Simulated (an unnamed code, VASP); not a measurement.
# Two plane-wave programs on Na2Cl3

INCAR

```
SYSTEM = Na2Cl3
PREC = Accurate
ENCUT = 600
EDIFF = 1E-6
ISMEAR = 0
SIGMA = 0.1
LREAL = .FALSE.
LASPH = .TRUE.
NELM = 100
ALGO = Normal
ISIF = 3
LWAVE = .FALSE.
LCHARG = .FALSE.
GGA = PE
IBRION = 2
NSW = 90
EDIFFG = -0.04
```

The input KPOINTS:

```
regular mesh
0
G
  4 4 4
  0 0 0
```

POSCAR

```
Na2Cl3
1.0
    4.2645204900      0.0000000000      0.0000000000
    0.0000000000      4.2645204900      0.0000000000
    0.0000000000      0.0000000000      6.9675402700
Na Cl
2 3
Direct
    0.0000000000      0.0000000000      0.6819930200
    0.0000000000      0.0000000000      0.3180069800
    0.0000000000      0.0000000000      0.0000000000
    0.0000000000      0.5000000000      0.5000000000
    0.5000000000      0.0000000000      0.5000000000
```

Input for the unnamed code:

```yaml
crystal:
  lattice:
    - [4.26452049, 0.0, 0.0]
    - [0.0, 4.26452049, 0.0]
    - [0.0, 0.0, 6.96754027]
  atoms:
    - { symbol: Na, position: [0.0, 0.0, 0.68199302] }
    - { symbol: Na, position: [0.0, 0.0, 0.31800698] }
    - { symbol: Cl, position: [0.0, 0.0, 0.0] }
    - { symbol: Cl, position: [0.0, 0.5, 0.5] }
    - { symbol: Cl, position: [0.5, 0.0, 0.5] }
basis:
  ecutwfc: 420
kpoints:
  mp_grid: { grid: [4, 4, 4] }
hamiltonian:
  xc: pbe
scf:
  occupations: { method: gaussian, width: 0.1 }
  lower_state_search: "off"
output:
  forces: true
  stress: true
  eigenvalues: true
relax:
  adjacent_minimum: "off"
  f_tol: 0.04
  max_steps: 70
  cell: { stress_tol: 0.4 }
```

Alike in both runs: task relaxation of cell and atoms; functional PBE; k mesh 4 × 4 × 4; occupations gaussian, width 0.1 eV; no spin polarisation.

|  | VASP | unnamed code |
| --- | --- | --- |
| version | VASP 6.6.1 | unnamed code |
| potentials or method | VASP PAW PBE potentials, release 64 (Na_pv, Cl), cutoff 600 eV | scalar-relativistic, plane waves, PAW |
| valence electrons in the cell | 35 | 39 |

The unnamed code gave:

```
gap on the k mesh at the Fermi level, each at its own relaxed structure (eV) : none
relaxed volume (Å³/atom)                                                     : 35.91
relaxed cell length with the largest relative difference (Å)                 : 8.526
```

**Question.** Which values does VASP return?

**Answer.** gap on the k mesh at the Fermi level, each at its own relaxed structure (eV): none; relaxed volume (Å³/atom): 36.14; relaxed cell length with the largest relative difference (Å): 8.550.

A gap of «none» marks a metal or a gap that the smearing closes. VASP's potentials hold 35 valence electrons a cell and the unnamed code's 39, so a difference there can come from the potentials and not from the codes.

The k mesh is coarse, so the values compare programs but aren't converged. Noted on VASP's run: the volume moved by over 15 %.

Time and hardware:

|  | unnamed code | VASP |
| --- | --- | --- |
| wall time | 32 s | not given |
| run on | 1 thread | 1 core |
| processor | Arm Neoverse V2 | Intel Xeon Platinum 8259CL (Skylake/Cascade Lake) |
| launch command | `dft run input.yaml --threads 1 --pin off --max-ram 2048MiB --backend cpu --events-out ev --progress --plain --runs-dir out` | `mpirun -np 1 vasp_std > vasp.out` |

Each time is that of a single run on a shared host, so it is rough. The unnamed code's time covers its whole relaxation, of 9 steps. The unnamed code was a development build. These times show the scale of the cost.
